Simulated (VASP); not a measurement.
# KTaO3 (Pm-3m) in VASP: single point with PBE

Aim: the single point of KTaO3 with PBE.

Program: VASP 6.6.1. These are calculated values, not measurements. Logs are shortened: lines on timing, memory, paths and dates and some standing lists are left out, and cuts for length are marked.

## (1) The cell of the first run

The structure is cubic, space group Pm-3m (No. 221). Conventional cell: a = 4.025 Å, b = 4.025 Å, c = 4.025 Å, α = 90.00°, β = 90.00°, γ = 90.00°. Within 3.7 Å of K (site symmetry m-3m) lie 12 O at 2.85 Å and 8 Ta at 3.49 Å. Ta (site symmetry m-3m) has 6 O at 2.01 Å within 2.7 Å. O (site symmetry 4/mmm) has 2 Ta at 2.01 Å within 2.7 Å.

## (2) Single point, PBE

Contents of INCAR:

```
SYSTEM = KTaO3
ALGO     = Normal         ! electronic algorithm
EDIFF    = 1E-6           ! SCF threshold, eV
ENCUT    = 600            ! plane-wave cutoff, eV
GGA      = PE             ! functional
GGA_COMPAT= .False.      
ISIF     = 2              ! what is computed and relaxed
ISMEAR   = -1             ! smearing method
LASPH    = .True.         ! aspherical terms in the spheres
LCHARG   = .False.        ! write CHGCAR
LREAL    = .False.        ! projectors in reciprocal space
LWAVE    = .False.        ! write WAVECAR
NBANDS   = 27             ! bands
NELM     = 120            ! most SCF steps
PREC     = Accurate       ! precision mode
SIGMA    = 0.05           ! smearing width, eV
```

Contents of KPOINTS:

```
k-points
0
Gamma
  7 7 7
  0 0 0
```

Contents of POSCAR:

```
KTaO3
1.0
    4.0248544692      0.0000000000      0.0000000000
    0.0000000000      4.0248544692      0.0000000000
    0.0000000000      0.0000000000      4.0248544692
K Ta O
1 1 3
Direct
    0.5000000000      0.5000000000      0.5000000000
    0.0000000000      0.0000000000      0.0000000000
    0.5000000000      0.0000000000      0.0000000000
    0.0000000000      0.5000000000      0.0000000000
    0.0000000000      0.0000000000      0.5000000000
```

Potentials or basis: VASP PAW PBE potentials, release 64 (K_sv, Ta_pv, O).

Run with:

```
> cat potpaw_PBE.64/K_sv/POTCAR potpaw_PBE.64/Ta_pv/POTCAR potpaw_PBE.64/O/POTCAR > POTCAR
> mpirun -np 1 vasp_std > vasp.out
```

OUTCAR:

```text
SYSTEM = KTaO3
   EDIFF = 1E-6
   ENCUT = 600
   GGA = PE
   ISIF = 2
   ISMEAR = -1
   LASPH = .True.
   LREAL = .False.
   NELM = 120
   PREC = Accurate

 ion  position               nearest neighbor table
   1  0.500  0.500  0.500-   3 2.85   4 2.85   5 2.85   3 2.85   4 2.85   3 2.85   5 2.85   3 2.85
                             4 2.85   5 2.85   4 2.85   5 2.85   2 3.49   2 3.49   2 3.49   2 3.49
   2  0.000  0.000  0.000-   3 2.01   4 2.01   5 2.01   5 2.01   4 2.01   3 2.01   1 3.49   1 3.49
                             1 3.49   1 3.49   1 3.49   1 3.49   1 3.49   1 3.49
   3  0.500  0.000  0.000-   2 2.01   2 2.01   1 2.85   1 2.85   1 2.85   1 2.85
   4  0.000  0.500  0.000-   2 2.01   2 2.01   1 2.85   1 2.85   1 2.85   1 2.85
   5  0.000  0.000  0.500-   2 2.01   2 2.01   1 2.85   1 2.85   1 2.85   1 2.85

  LATTYP: Found a simple cubic cell.
 ALAT       =     4.0248544692

  Lattice vectors:

 A1 = (   4.0248544692,   0.0000000000,   0.0000000000)
 A2 = (   0.0000000000,   4.0248544692,   0.0000000000)
 A3 = (   0.0000000000,   0.0000000000,   4.0248544692)

Analysis of symmetry for initial positions (statically):
=====================================================================
 Subroutine PRICEL returns:
 Original cell was already a primitive cell.

 Routine SETGRP: Setting up the symmetry group for a
 simple cubic supercell.

 Subroutine GETGRP returns: Found 48 space group operations
 (whereof 48 operations were pure point group operations)
 out of a pool of 48 trial point group operations.

The static configuration has the point symmetry O_h .

Analysis of symmetry for dynamics (positions and initial velocities):
=====================================================================
 Subroutine PRICEL returns:
 Original cell was already a primitive cell.

 Routine SETGRP: Setting up the symmetry group for a
 simple cubic supercell.

 Subroutine GETGRP returns: Found 48 space group operations
 (whereof 48 operations were pure point group operations)
 out of a pool of 48 trial point group operations.

The dynamic configuration has the point symmetry O_h .

 Subroutine INISYM returns: Found 48 space group operations
 (whereof 48 operations are pure point group operations),
 and found     1 'primitive' translations

----------------------------------------------------------------------------------------

                                     Primitive cell

  volume of cell :      65.2004

  direct lattice vectors                    reciprocal lattice vectors
     4.024854469  0.000000000  0.000000000     0.248456188  0.000000000  0.000000000
     0.000000000  4.024854469  0.000000000     0.000000000  0.248456188  0.000000000
     0.000000000  0.000000000  4.024854469     0.000000000  0.000000000  0.248456188

  length of vectors
     4.024854469  4.024854469  4.024854469     0.248456188  0.248456188  0.248456188

  position of ions in fractional coordinates (direct lattice)
     0.500000000  0.500000000  0.500000000
     0.000000000  0.000000000  0.000000000
     0.500000000  0.000000000  0.000000000
     0.000000000  0.500000000  0.000000000
     0.000000000  0.000000000  0.500000000

  ion indices of the primitive-cell ions
   primitive index   ion index
                 1           1
                 2           2
                 3           3
                 4           4
                 5           5

----------------------------------------------------------------------------------------

 KPOINTS: k-points

Automatic generation of k-mesh.
 Grid dimensions read from file:
 generate k-points for:    7    7    7

 Generating k-lattice:

  Cartesian coordinates                     Fractional coordinates (reciprocal lattice)
     0.035493741  0.000000000  0.000000000     0.142857143  0.000000000  0.000000000
     0.000000000  0.035493741  0.000000000     0.000000000  0.142857143  0.000000000
     0.000000000  0.000000000  0.035493741     0.000000000  0.000000000  0.142857143

  Length of vectors
     0.035493741  0.035493741  0.035493741

  Shift w.r.t. Gamma in fractional coordinates (k-lattice)
     0.000000000  0.000000000  0.000000000

 Subroutine IBZKPT returns following result:
 ===========================================

 Found     20 irreducible k-points:

 Following reciprocal coordinates:
            Coordinates               Weight
  0.000000  0.000000  0.000000      1.000000
  0.142857  0.000000  0.000000      6.000000
  0.285714  0.000000  0.000000      6.000000
  0.428571  0.000000  0.000000      6.000000
  0.142857  0.142857  0.000000     12.000000
  0.285714  0.142857  0.000000     24.000000
[... 12 lines left out ...]
  0.428571  0.428571  0.285714     24.000000
  0.428571  0.428571  0.428571      8.000000
   k-points           NKPTS =     20   k-points in BZ     NKDIM =     20   number of bands    NBANDS=     27
   number of dos      NEDOS =    301   number of ions     NIONS =      5
   total plane-waves  NPLWV =  32768
   dimension x,y,z NGX =    32 NGY =   32 NGZ =   32
   dimension x,y,z NGXF=    64 NGYF=   64 NGZF=   64
   ions per type =               1   1   3
   NGX,Y,Z   is equivalent  to a cutoff of  13.22, 13.22, 13.22 a.u.
   NGXF,Y,Z  is equivalent  to a cutoff of  26.44, 26.44, 26.44 a.u.
 SYSTEM =  KTaO3
   PREC   = accura    normal or accurate (medium, high low for compatibility)
   ISTART =      0    job   : 0-new  1-cont  2-samecut
   ICHARG =      2    charge: 1-file 2-atom 10-const
   ISPIN  =      1    spin polarized calculation?
   LNONCOLLINEAR =      F non collinear calculations
   LSORBIT =      F    spin-orbit coupling
   LASPH  =      T    aspherical Exc in radial PAW
   ENCUT  =  600.0 eV  44.10 Ry    6.64 a.u.   8.04  8.04  8.04*2*pi/ulx,y,z
   NELM   =    120;   NELMIN=  2; NELMDL= -5     # of ELM steps
   EDIFF  = 0.1E-05   stopping-criterion for ELM
   LREAL  =      F    real-space projection
   EDIFFG = 0.1E-04   stopping-criterion for IOM
   NSW    =      0    number of steps for IOM
   IBRION =     -1    ionic relax: 0-MD 1-quasi-New 2-CG
   NFREE  =      0    steps in history (QN), initial steepest desc. (CG)
   ISIF   =      2    stress and relaxation
   ISYM   =      2    0-nonsym 1-usesym 2-fastsym
   POTIM  = 0.5000    time-step for ionic-motion
   TEBEG  =    0.0;   TEEND  =   0.0 temperature during run
   PSTRESS=    0.0 pullay stress
   NELECT =      38.0000    total number of electrons
   NUPDOWN=      -1.0000    fix difference up-down
   EMIN   =  10.00;   EMAX   =-10.00  energy-range for DOS
   EFERMI =   0.00;   METHOD = LEGACY
   ISMEAR =    -1;   SIGMA  =   0.05  broadening in eV -4-tet -1-fermi 0-gaus
   EFERMI_NEDOS =   21; number of points for ismear=-14 and -15
   IALGO  =     38    algorithm
   IMIX   =      4    mixing-type and parameters
     AMIX     =   0.40;   BMIX     =  1.00
     AMIX_MAG =   1.60;   BMIX_MAG =  1.00
  volume/ion in A,a.u.               =      13.04        88.00
  Fermi-wavevector in a.u.,A,eV,Ry     =   1.367474  2.584152 25.442705  1.869986
  Thomas-Fermi vector in A             =   2.493524
   LORBIT       =      0    0 simple, 1 ext, 2 COOP (PROOUT), +10 PAW based schemes
   GGA     = PE    functional components
   LHFCALC =     F    Hartree Fock is set to
   AEXX    =    0.0000 exact exchange contribution
   IVDW    =     0    specifies the selected vdW correction
   LEPSILON=     F    determine dielectric tensor
   LRPA    =     F    only Hartree local field effects (RPA)
 non-spin polarized calculation
  energy-cutoff  :      600.00
  volume of cell :       65.20
 maximum number of plane-waves:      2212
   NGX = 17   NGY = 17   NGZ = 17

 number of electron      38.0000006 magnetization

 Free energy of the ion-electron system (eV)
  ---------------------------------------------------
  ext. energy  EPLUGINS =         0.00000000
  ---------------------------------------------------
  free energy    TOTEN  =       -41.07541197 eV

  energy without entropy =      -41.07541197  energy(sigma->0) =      -41.07541197

 E-fermi :   2.6865     XC(G=0): -10.7318

 val. band max:        1.5589381206   @ k =   0.4286   0.4286   0.4286
 cond. band min:       3.7308561245   @ k =   0.0000   0.0000   0.0000
 fundamental gap:      2.1719180040
 Fermi energy:         2.6865055548

 k-point     1 :       0.0000    0.0000    0.0000
  band No.  band energies     occupation
      1     -32.6319      2.00000
      2     -32.6319      2.00000
      3     -32.6319      2.00000
      4     -25.7302      2.00000
      5     -15.8373      2.00000
      6     -15.1398      2.00000
[... 19 lines left out ...]
     26       9.6818      0.00000
     27       9.6818      0.00000

 k-point     2 :       0.1429    0.0000    0.0000
  band No.  band energies     occupation
      1     -32.6470      2.00000
      2     -32.6314      2.00000
      3     -32.6314      2.00000
      4     -25.7258      2.00000
      5     -15.7822      2.00000
      6     -15.1359      2.00000
[... 19 lines left out ...]
     26       9.9268      0.00000
     27       9.9659      0.00000

 k-point     3 :       0.2857    0.0000    0.0000
  band No.  band energies     occupation
      1     -32.6804      2.00000
      2     -32.6301      2.00000
      3     -32.6301      2.00000
      4     -25.7157      2.00000
      5     -15.7264      2.00000
      6     -15.1270      2.00000
[... 19 lines left out ...]
     26      10.5036      0.00000
     27      10.9633      0.00000

 k-point     4 :       0.4286    0.0000    0.0000
  band No.  band energies     occupation
      1     -32.7070      2.00000
      2     -32.6291      2.00000
      3     -32.6291      2.00000
      4     -25.7077      2.00000
      5     -15.7213      2.00000
      6     -15.1199      2.00000
[... 19 lines left out ...]
     26      11.0000      0.00000
     27      12.0825      0.00000
[... 396 lines left out ...]
      4     -25.6914      2.00000
      5     -14.9198      2.00000
      6     -14.6441      2.00000
[... 19 lines left out ...]
     26      11.9552      0.00000
     27      12.4297      0.00000

 k-point    19 :       0.4286    0.4286    0.2857
  band No.  band energies     occupation
      1     -32.7013      2.00000
      2     -32.7013      2.00000
      3     -32.6740      2.00000
      4     -25.6868      2.00000
      5     -14.7719      2.00000
      6     -14.3916      2.00000
[... 19 lines left out ...]
     26      12.3326      0.00000
     27      12.7050      0.00000

 k-point    20 :       0.4286    0.4286    0.4286
  band No.  band energies     occupation
      1     -32.7002      2.00000
      2     -32.7001      2.00000
      3     -32.7001      2.00000
      4     -25.6822      2.00000
      5     -14.4024      2.00000
      6     -14.3455      2.00000
[... 19 lines left out ...]
     26      12.5248      0.00000
     27      13.5074      0.00000

------------------------ aborting loop because EDIFF is reached ----------------------------------------

  FORCE on cell =-STRESS in cart. coord.  units (eV):
  Direction    XX          YY          ZZ          XY          YZ          ZX
  --------------------------------------------------------------------------------------
  -------------------------------------------------------------------------------------
  Total        0.1432219      0.1432219      0.1432219     -0.0000000      0.0000000     -0.0000000
  in kB        3.5194062      3.5194062      3.5194062     -0.0000000      0.0000000     -0.0000000
  external PRESSURE =       3.5194062 kB  Pullay stress =       0.0000000 kB

 VOLUME and BASIS-vectors are now :
 -----------------------------------------------------------------------------
  energy-cutoff  :      600.00
  volume of cell :       65.20
      direct lattice vectors                 reciprocal lattice vectors
     4.024854469  0.000000000  0.000000000     0.248456188  0.000000000  0.000000000
     0.000000000  4.024854469  0.000000000     0.000000000  0.248456188  0.000000000
     0.000000000  0.000000000  4.024854469     0.000000000  0.000000000  0.248456188

 POSITION                                       TOTAL-FORCE (eV/Angst)
 -----------------------------------------------------------------------------------
      2.01243      2.01243      2.01243         0.000000      0.000000      0.000000
      0.00000      0.00000      0.00000         0.000000      0.000000      0.000000
      2.01243      0.00000      0.00000         0.000000      0.000000      0.000000
      0.00000      2.01243      0.00000         0.000000      0.000000      0.000000
      0.00000      0.00000      2.01243         0.000000      0.000000      0.000000
 -----------------------------------------------------------------------------------
    total drift:                                0.000000      0.000000     -0.000000

  FREE ENERGIE OF THE ION-ELECTRON SYSTEM (eV)
  ---------------------------------------------------
  free  energy   TOTEN  =       -41.0754119673 eV

  energy  without entropy=      -41.0754119672  energy(sigma->0) =      -41.07541197
```

It took 38 s on 1 thread of Intel Xeon (Emerald Rapids), shared host; peak memory 0.2 GiB.

What came out:

- Free energy: -41.0754 eV
- Pressure: 0.4 GPa
- Band gap on the k mesh: 2.17 eV (least direct gap 2.75 eV)

Caveat: spin-orbit coupling is left out, which moves the levels of the heavy elements; an odd mesh through Γ misses points on the zone boundary, where band edges can lie.
